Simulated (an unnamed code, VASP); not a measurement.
## One calculation of C, two programs

```
C
1.0
     2.57796    0.00000    0.00000
    -1.28898    2.23258    0.00000
     0.00000    0.00000    2.72745
C
3
Direct
  0.12285 0.87715 0.66667
  0.12285 0.24570 0.33333
  0.75430 0.87715 0.00000
```

Alike in both runs: task relaxation of cell and atoms; functional PBE; k mesh 6 × 6 × 6; occupations gaussian, width 0.1 eV; no spin polarisation.

|  | VASP | unnamed code |
| --- | --- | --- |
| version | VASP 6.6.1 | unnamed code |
| potentials or method | VASP PAW PBE potentials, release 64 (C_h), cutoff 1300 eV | scalar-relativistic, plane waves, PAW |
| valence electrons in the cell | 12 | 12 |

|  | VASP | unnamed code | unnamed code less VASP |
| --- | --- | --- | --- |
| relaxed volume (Å³/atom) | 13.91 | 5.49 | -8.422 |
| relaxed length of the cell vector where the two differ most in proportion (Å) | 3.828 | 2.800 | -1.0278 |

One of these differences is far larger than is usual between the two programs; its cause wasn't traced.

The k mesh is coarse, so the values compare programs but aren't converged. Noted on VASP's run: the volume moved by over 15 %.

Run times:

|  | VASP | unnamed code |
| --- | --- | --- |
| wall time | not given | 13 s |
| run on | 1 core | 1 thread |
| processor | AMD EPYC 9R45 (Zen 5) | Arm Neoverse N1 |
| launch command | `mpirun -np 1 vasp_std > vasp.out` | `dft run input.yaml --threads 1 --pin off --max-ram 2560MiB --backend cpu --events-out ev --progress --plain --runs-dir out` |

Each time is that of a single run on a host shared with other jobs, which can slow it. The unnamed code's time covers its whole relaxation, of 9 steps. The unnamed code was a development build.
